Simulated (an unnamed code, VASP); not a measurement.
## CsSn2 in VASP and in the unnamed code

```
Cs Sn
1.0
     2.12390    1.22624    6.41473
    -2.12390    1.22624    6.41473
     0.00000   -2.45247    6.41473
Cs Sn
1 2
Direct
  0.00000 0.00000 0.00000
  0.75000 0.75000 0.75000
  0.25000 0.25000 0.25000
```

Alike in both runs: task relaxation of cell and atoms; functional PBE; k mesh 6 × 6 × 6; occupations gaussian, width 0.1 eV; no spin polarisation.

|  | VASP | unnamed code |
| --- | --- | --- |
| version | VASP 6.6.1 | unnamed code |
| potentials or method | VASP PAW PBE potentials, release 64 (Cs_sv, Sn_d), cutoff 600 eV | scalar-relativistic, plane waves, PAW |
| valence electrons in the cell | 37 | 37 |

```tsv
	VASP	unnamed code	unnamed code less VASP
gap on the k mesh at the Fermi level, each at its own relaxed structure (eV)	none	none	-
relaxed volume (Å³/atom)	45.78	45.34	-0.435
relaxed length of the cell vector where the two differ most in proportion (Å)	7.603	7.641	+0.0383
```

A gap of «none» marks a metal or a gap that the smearing closes.

Neither program's run includes spin-orbit coupling. Noted on VASP's run: the volume moved by over 15 %.

Run times:

- unnamed code: 22 s of wall time on 1 thread of an AMD EPYC 9B45 (Zen 5), started by `dft run input.yaml --threads 1 --pin off --max-ram 2560MiB --backend cpu --events-out ev --progress --plain --runs-dir out`.

Each time is that of a single run on a host shared with other jobs, which can slow it. The unnamed code's time covers its whole relaxation, of 13 steps. The unnamed code was a development build.
